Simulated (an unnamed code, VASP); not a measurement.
# One calculation of Cd4S, two programs

```xyz
5
Lattice="5.7260 0.0000 0.0000 -2.8630 4.9589 0.0000 0.0000 0.0000 4.9874" Properties=species:S:1:pos:R:3 pbc="T T T"
Cd    2.8630    0.0000    0.0000
Cd   -1.4315    2.4794    0.0000
Cd    1.4315    2.4794    0.0000
Cd    0.0000    0.0000    0.0000
S     0.0000    0.0000    2.4937
```

Alike in both runs: task relaxation of cell and atoms; functional PBE; k mesh 6 × 6 × 4; occupations gaussian, width 0.1 eV; no spin polarisation.

|  | VASP | unnamed code |
| --- | --- | --- |
| version | VASP 6.6.1 | unnamed code |
| potentials or method | VASP PAW PBE potentials, release 64 (Cd_sv_GW, S) | scalar-relativistic, plane waves, PAW |
| plane-wave cutoff (eV) | 630 | 420 |
| valence electrons in the cell | 86 | 86 |

```tsv
	VASP	unnamed code	unnamed code less VASP
gap on the k mesh at the Fermi level, each at its own relaxed structure (eV)	none	none	-
relaxed volume (Å³/atom)	30.87	31.47	+0.596
relaxed length of the cell vector where the two differ most in proportion (Å)	5.931	5.971	+0.0395
```

A gap of «none» marks a metal or a gap that the smearing closes.

Time and hardware:

|  | VASP | unnamed code |
| --- | --- | --- |
| wall time | not given | 41 s |
| run on | 1 core | 1 thread |
| processor | Intel Xeon Platinum 8488C (Sapphire Rapids) | Intel Xeon at 2.7 GHz |
| launch command | `mpirun -np 1 vasp_std > vasp.out` | `dft run input.yaml --threads 1 --pin off --max-ram 2560MiB --backend cpu --events-out ev --progress --plain --runs-dir out` |

Each run was timed once on a host shared with other jobs, which can slow it. The unnamed code's time covers its whole relaxation, of 4 steps. The unnamed code was a development build.
